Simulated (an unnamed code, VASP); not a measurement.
## Two plane-wave programs on MgO

The input POSCAR:

```
MgO
1.0
    0.0000000000      2.2251442107      2.1021674168
    2.2251442107      0.0000000000      2.1021674168
    2.2251442107      2.2251442107      0.0000000000
Mg O
1 1
Direct
    0.0000000000      0.0000000000      0.0000000000
    0.5000000000      0.5000000000      0.5000000000
```

The input INCAR.step1:

```
SYSTEM = MgO
PREC = Accurate
ENCUT = 920
ISMEAR = 0
SIGMA = 0.01
LREAL = .FALSE.
LASPH = .TRUE.
NELM = 120
NBANDS = 15
GGA = PE
ALGO = Normal
EDIFF = 1E-5
LWAVE = .TRUE.
LCHARG = .FALSE.
GGA_COMPAT = .FALSE.
```

File INCAR.step2:

```
SYSTEM = MgO
PREC = Accurate
ENCUT = 920
EDIFF = 1E-6
ISMEAR = 0
SIGMA = 0.01
LREAL = .FALSE.
LASPH = .TRUE.
NELM = 120
ALGO = Normal
ISIF = 2
LWAVE = .FALSE.
LCHARG = .FALSE.
METAGGA = R2SCAN
LMIXTAU = .TRUE.
NBANDS = 15
ISTART = 1
GGA_COMPAT = .FALSE.
```

KPOINTS

```
regular mesh
0
G
  10 10 10
  0 0 0
```

Input for the unnamed code:

```yaml
crystal:
  lattice:
    - [0.0, 2.2251442107, 2.1021674168]
    - [2.2251442107, 0.0, 2.1021674168]
    - [2.2251442107, 2.2251442107, 0.0]
  atoms:
    - { symbol: Mg, position: [0.0, 0.0, 0.0] }
    - { symbol: O, position: [0.5, 0.5, 0.5] }
kpoints:
  mp_grid: { grid: [10, 10, 10] }
  band_path:
    path:
      - [0.0, 0.0, 0.0]
      - [0.5, 0.0, 0.5]
      - [0.625, 0.25, 0.625]
      - [0.375, 0.375, 0.75]
      - [0.5, 0.5, 0.5]
      - [0.5, 0.25, 0.75]
    npoints: 1
hamiltonian:
  xc: r2scan
scf:
  occupations: { method: fixed }
  n_extra_bands: 4
output:
  forces: true
  stress: true
  eigenvalues: true
```

Change from the starting cell: biaxial_xy strain +5.8%.

Alike in both runs: task single point; functional r2SCAN; k mesh 10 × 10 × 10; no spin polarisation.

```csv
,VASP,unnamed code
version,VASP 6.6.1,unnamed code
potentials or method,"VASP PAW PBE potentials, release 64 (Mg_sv, O)","plane waves, PAW"
plane-wave cutoff (eV),920,500
occupations,"gaussian, width 0.01 eV",fixed
valence electrons in the cell,16,16
```

```tsv
	VASP	unnamed code	unnamed code less VASP
gap on the k mesh at the Fermi level (eV)	4.57	4.55	-0.022
pressure (GPa)	-13.9	-14.2	-0.35
traceless stress, the component that is largest in VASP (GPa)	4.55	4.42	-0.124
```

VASP's potentials were made for PBE, not for r2SCAN.
